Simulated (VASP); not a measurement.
Write the native input for VASP 6.6.1 that does the following.

```yaml
Task: single point
Functional: PBE
Potentials_or_basis: VASP PAW PBE potentials, release 64 (B, W_sv)
Cutoff: 520 eV
k_mesh: 10 × 10 × 10
Occupations: gaussian, width 0.1 eV
Spin: no spin polarisation
Dipole_correction: no
Further_INCAR_settings: ALGO = Normal; EDIFF = 1e-07; NBANDS = 30
```

The structure of B5W2 lies in POSCAR:

```
B5W2
1.0
    0.0000000000      3.4370809454      3.4370809454
    3.4370809454      0.0000000000      3.4370809454
    3.4370809454      3.4370809454      0.0000000000
B W
5 2
Direct
    0.5000000000      0.5000000000      0.5000000000
    0.9143671489      0.2568985532      0.9143671489
    0.9143671489      0.9143671489      0.9143671489
    0.2568985532      0.9143671489      0.9143671489
    0.9143671489      0.9143671489      0.2568985532
    0.7500000000      0.7500000000      0.7500000000
    0.2500000000      0.2500000000      0.2500000000
```

The cell was generated, and may not be a known phase.

One way to write it, as run:

INCAR

```
SYSTEM = B5W2
ALGO = Normal
EDIFF = 1E-7
ENCUT = 520
GGA = PE
ISIF = 2
ISMEAR = 0
LASPH = .True.
LCHARG = .False.
LREAL = .False.
LWAVE = .False.
NBANDS = 30
NELM = 60
PREC = Accurate
SIGMA = 0.1
```

KPOINTS

```
k-points
0
Gamma
  10 10 10
  0 0 0
```

Potentials or basis: VASP PAW PBE potentials, release 64 (B, W_sv).

The run is started by

```console
$ cat potpaw_PBE.64/B/POTCAR potpaw_PBE.64/W_sv/POTCAR > POTCAR
$ mpirun -np 1 vasp_std > vasp.out
```

Results of the run:

```json
{"Pressure": "0.1 GPa", "Band gap on the k mesh": "zero (an odd number of electrons rules out a gap without spin polarisation)"}
```

Caveat: spin-orbit coupling is left out, which moves the levels of the heavy elements; an odd number of electrons without spin polarisation forces a metal; a magnetic or distorted state may lie lower.

Wall time 72 s on 1 thread of Intel(R) Xeon(R) Platinum 8488C (Sapphire Rapids), with other jobs on the host, peak memory 0.25 GiB.
